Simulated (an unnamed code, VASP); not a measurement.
**One calculation of Ti23AlHO48, two programs**

```
H O Ti Al
1.0
     9.18740    0.00000    0.00000
     0.00000    9.18740    0.00000
     0.00000    0.00000    8.87610
H O Ti Al
1 48 23 1
Direct
  0.69557 0.48027 0.16305
  0.61198 0.41376 0.16986
  0.64866 0.65156 0.99769
  0.64872 0.65342 0.32888
  0.89544 0.59416 0.16349
  0.84876 0.34714 0.99806
  0.84965 0.34339 0.32768
  0.40212 0.59416 0.16800
  0.60020 0.40556 0.49149
  0.59652 0.40400 0.83164
  0.64929 0.15473 0.99756
  0.64891 0.15066 0.33269
  0.35126 0.34715 0.99772
  0.35656 0.35130 0.32951
  0.89888 0.59548 0.49729
  0.90083 0.59801 0.83049
  0.10014 0.40344 0.16353
  0.59922 0.90472 0.16278
  0.40420 0.59708 0.49302
  0.39965 0.59796 0.82487
  0.84884 0.84692 0.99680
  0.85027 0.84746 0.33280
  0.90230 0.09355 0.16296
  0.40042 0.09759 0.16396
  0.65012 0.65131 0.66582
  0.34894 0.84653 0.99617
  0.34713 0.84631 0.32822
  0.84799 0.34853 0.66434
  0.15144 0.65182 0.99613
  0.14920 0.65125 0.33125
  0.09849 0.40124 0.49661
  0.09896 0.40202 0.83067
  0.59635 0.90066 0.49700
  0.59953 0.90310 0.83068
  0.90340 0.09803 0.49463
  0.89922 0.09796 0.83107
  0.39968 0.09691 0.49759
  0.40151 0.09817 0.83053
  0.65059 0.15343 0.66101
  0.34932 0.34797 0.66269
  0.09951 0.90072 0.16295
  0.15051 0.15141 0.99716
  0.15461 0.15391 0.32922
  0.84690 0.84710 0.66166
  0.09995 0.90337 0.50018
  0.09652 0.90282 0.82932
  0.34843 0.84733 0.66487
  0.15155 0.65191 0.66301
  0.15202 0.15316 0.66536
  0.48226 0.51146 0.98820
  0.75211 0.22677 0.17439
  0.75036 0.76000 0.17899
  0.99919 0.49980 0.01130
  0.99534 0.49560 0.34409
  0.74948 0.25669 0.50628
  0.75278 0.25303 0.84326
  0.74177 0.74233 0.50678
  0.74612 0.74753 0.84545
  0.25807 0.25940 0.17966
  0.24938 0.73730 0.17434
  0.50541 0.48690 0.66103
  0.49292 0.99849 0.00899
  0.49367 0.99721 0.34437
  0.24789 0.24900 0.51018
  0.24337 0.24490 0.84165
  0.00195 0.50366 0.67776
  0.26309 0.74011 0.50680
  0.24447 0.75945 0.83647
  0.00519 0.99664 0.00414
  0.01343 0.99383 0.34197
  0.50479 0.00298 0.67658
  0.98376 0.99907 0.66588
  0.49965 0.50306 0.33238
```

Alike in both runs: functional PBE; k mesh 1 × 1 × 1; no spin polarisation.

The unnamed code relaxed the structure, and its values are those at the end. VASP's run is a single point on that final structure, the one shown.

```csv
,VASP,unnamed code
version,VASP 6.6.1,unnamed code
potentials or method,"VASP PAW PBE potentials, release 64 (H, O, Ti_sv, Al)","scalar-relativistic, plane waves, PAW"
plane-wave cutoff (eV),520,420
occupations,"gaussian, width 0.01 eV",fixed
valence electrons in the cell,568,568
```

|  | VASP | unnamed code | unnamed code less VASP |
| --- | --- | --- | --- |
| gap on the k mesh at the Fermi level (eV) | 2.13 | 2.15 | +0.025 |
| least direct gap on the mesh (eV) | 2.13 | 2.15 | +0.025 |
| rms of the force components (eV/Å) | 0.028 | 0.003 | -0.0251 |

Time and hardware:

- unnamed code: 187 s of wall time on 8 threads of an Arm Neoverse N1, started by `dft run input.yaml --threads 8 --pin off --max-ram 18432MiB --backend cpu --events-out ev --progress --plain --runs-dir out`.

Each time is that of a single run on a shared host, so it is rough. The unnamed code's time covers its whole relaxation, of 22 steps. The unnamed code was a development build.
